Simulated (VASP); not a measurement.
# Fe (Im-3m) in VASP: further runs, part 2 of 2

VASP 6.6.1. Earlier steps stand in the parts before.

### 4 Vibrations by perturbation theory, PBEsol, collinear spin, ferromagnetic start

INCAR reads:

```
SYSTEM = Fe
PREC = Accurate
ENCUT = 520
EDIFF = 1E-8
ISMEAR = -1
SIGMA = 0.05
LREAL = .FALSE.
LASPH = .TRUE.
NELM = 150
ALGO = Normal
ISIF = 2
LWAVE = .FALSE.
LCHARG = .FALSE.
ISPIN = 2
MAGMOM = 3
LORBIT = 11
LMAXMIX = 4
GGA = PS
IBRION = 8
NSW = 1
```

KPOINTS reads:

```
regular mesh
0
G
  10 10 10
  0 0 0
```

POSCAR reads:

```
Fe
1.0
   -1.4430000000      1.4430000000      1.4430000000
    1.4430000000     -1.4430000000      1.4430000000
    1.4430000000      1.4430000000     -1.4430000000
Fe
1
Direct
    0.0000000000      0.0000000000      0.0000000000
```

Potentials or basis: VASP PAW PBE potentials, release 64 (Fe).

Command:

```
cat potpaw_PBE.64/Fe/POTCAR > POTCAR
mpirun -np 1 vasp_std > vasp.out
```

OUTCAR:

```text
SYSTEM = Fe
   PREC = Accurate
   ENCUT = 520
   EDIFF = 1E-8
   ISMEAR = -1
   LREAL = .FALSE.
   LASPH = .TRUE.
   NELM = 150
   ISIF = 2
   ISPIN = 2
   LORBIT = 11
   GGA = PS
   IBRION = 8
   NSW = 1

 ion  position               nearest neighbor table
   1  0.000  0.000  0.000-

  LATTYP: Found a body centered cubic cell.
 ALAT       =     2.8860000000

  Lattice vectors:

 A1 = (  -1.4430000000,   1.4430000000,   1.4430000000)
 A2 = (   1.4430000000,  -1.4430000000,   1.4430000000)
[... 889 lines left out ...]
  1Y     0.000000    0.025716    0.000000
  1Z     0.000000    0.000000    0.025716

 Eigenvectors and eigenvalues of the dynamical matrix
 ----------------------------------------------------

   1 f/i=    0.335470 THz     2.107822 2PiTHz   11.190085 cm-1     1.387393 meV
             X         Y         Z           dx          dy          dz
      0.000000  0.000000  0.000000     1.000000    0.000000    0.000000

   2 f/i=    0.335470 THz     2.107822 2PiTHz   11.190085 cm-1     1.387393 meV
             X         Y         Z           dx          dy          dz
      0.000000  0.000000  0.000000     0.000000    1.000000    0.000000

   3 f/i=    0.335470 THz     2.107822 2PiTHz   11.190085 cm-1     1.387393 meV
             X         Y         Z           dx          dy          dz
      0.000000  0.000000  0.000000     0.000000    0.000000    1.000000

--------------------------------------------------------------------------------------------------------

 ELASTIC MODULI CONTR FROM IONIC RELAXATION (kBar)
 Direction    XX          YY          ZZ          XY          YZ          ZX
 --------------------------------------------------------------------------------
 XX           0.0000      0.0000      0.0000      0.0000      0.0000      0.0000
 YY           0.0000      0.0000      0.0000      0.0000      0.0000      0.0000
 ZZ           0.0000      0.0000      0.0000      0.0000      0.0000      0.0000
 XY           0.0000      0.0000      0.0000      0.0000      0.0000      0.0000
 YZ           0.0000      0.0000      0.0000      0.0000      0.0000      0.0000
 ZX           0.0000      0.0000      0.0000      0.0000      0.0000      0.0000
 --------------------------------------------------------------------------------

 total charge

# of ion       s       p       d       tot
------------------------------------------
    1        0.464   0.497   6.199   7.159

 magnetization (x)

# of ion       s       p       d       tot
------------------------------------------
    1       -0.016  -0.059   2.268   2.193
```

OSZICAR:

```text
N       E                     dE             d eps       ncg     rms          rms(c)
DAV:   1     0.178838382371E+02    0.17884E+02   -0.39500E+03  1946   0.951E+02
[... 29 lines left out ...]
RMM:   7    -0.152240467610E+00    0.20771E-06   -0.55884E-07  7091   0.664E-03    0.349E-03
RMM:   8    -0.152214382028E+00    0.26086E-04   -0.11226E-07  6723   0.313E-03    0.728E-04
RMM:   9    -0.152212241238E+00    0.21408E-05   -0.19568E-08  7287   0.136E-03    0.156E-04
RMM:  10    -0.152211842259E+00    0.39898E-06   -0.27627E-09  7488   0.463E-04    0.933E-05
RMM:  11    -0.152211107270E+00    0.73499E-06   -0.24689E-10  7432   0.143E-04    0.355E-05
RMM:  12    -0.152210939280E+00    0.16799E-06   -0.12991E-10  7500   0.628E-05    0.511E-06
RMM:  13    -0.152210947215E+00   -0.79346E-08   -0.58377E-11  7623   0.173E-05    0.203E-06
 Linear response finished
```

Run time: 40 s. Hardware: 1 thread of AMD EPYC 9R14 (Zen 4), shared host; peak memory 0.14 GiB.

Results:

| Property | Result |
| --- | --- |
| Net moment | 2.19 μB per cell |
| Site moments | Fe +2.19 μB |
| Valence electrons inside the program's atomic spheres | Fe 7.16 |

Caveat: some modes are imaginary; the PAW data sets were made with another functional, which shifts forces and pressure a little.

### 5 Elastic constants, LDA, collinear spin, ferromagnetic start

INCAR reads:

```
PREC = Accurate
ENCUT = 600
EDIFF = 1E-8
ISMEAR = -1
SIGMA = 0.05
LREAL = False
LASPH = True
NELM = 150
ALGO = Fast
ISIF = 3
LWAVE = False
LCHARG = True
ISPIN = 2
MAGMOM = 3
LORBIT = 11
LMAXMIX = 4
IBRION = 6
NFREE = 2
POTIM = 0.015
NSW = 1
```

KPOINTS reads:

```
regular mesh
0
Gamma
  10 10 10
```

POSCAR is that of step 4.

Potentials or basis: VASP PAW LDA potentials, release 64 (Fe).

Command:

```
cat potpaw_LDA.64/Fe/POTCAR > POTCAR
mpirun -np 1 vasp_std > vasp.out
```

Run time: 4.5 min. Hardware: 1 thread of Intel Xeon 6975P-C (Granite Rapids), shared host; peak memory 0.25 GiB.

It converged, with:

```yaml
Net_moment: 2.15 μB per cell
Site_moments: Fe +2.13 μB
Valence_electrons_inside_the_program's_atomic_spheres: Fe 7.17
Elastic_constants_C11_C12_C44: 211, 85, 73 GPa
Voigt_bulk_modulus: 127 GPa
```

Elastic tensor in Voigt notation (GPa, in the Cartesian axes of the cell as first typed):
```
211  85  85   0   0   0
 85 211  85   0   0   0
 85  85 211   0   0   0
  0   0   0  73   0   0
  0   0   0   0  73   0
  0   0   0   0   0  73
```

Clamped-ion elastic tensor (GPa):
```
211  85  85   0   0   0
 85 211  85   0   0   0
 85  85 211   0   0   0
  0   0   0  73   0   0
  0   0   0   0  73   0
  0   0   0   0   0  73
```

Pressure term: the cell is under a tension of 27.2 GPa (a pressure of −27.2 GPa), the mean of the first three numbers on OUTCAR's first "in kB" line. With IBRION = 6, VASP's tables follow a convention in which the nine constants of the upper-left block (C11, C12, …, C33) lack the cell's pressure, while stability, moduli and sound speeds follow from the slopes of stress against strain, which include it. So 27.2 GPa was taken from those nine, and the others, such as C44, are unchanged. That makes C11 211 GPa in place of 238, and the Voigt bulk modulus 127 GPa in place of 154.

Caveat: the cell is under stress, which shifts elastic constants.

### 6 The runs side by side

| task | level | potentials or basis | k mesh | cutoff (eV) | ions in elastic constants | moment (μB) |
| --- | --- | --- | --- | --- | --- | --- |
| vibrations by perturbation theory | LDA | VASP PAW LDA potentials, release 64 (Fe) | 10 × 10 × 10 | 520 | - | 2.15 |
| vibrations by perturbation theory | PBEsol | VASP PAW PBE potentials, release 64 (Fe) | 12 × 12 × 12 | 520 | - | 2.32 |
| vibrations by perturbation theory | PBEsol | VASP PAW PBE potentials, release 64 (Fe) | 10 × 10 × 10 | 520 | - | 2.19 |
| elastic constants | LDA | VASP PAW LDA potentials, release 64 (Fe) | 10 × 10 × 10 | 600 | relaxed | 2.15 |

Alike in all rows: spin collinear, ferromagnetic start; cell as given; smearing fermi-dirac 0.05 eV.

Caveats: some modes are imaginary (some runs); the PAW data sets were made with another functional, which shifts forces and pressure a little (some runs); the cell is under stress, which shifts elastic constants (some runs).

Absolute energies hang on the potentials; compare differences alone.
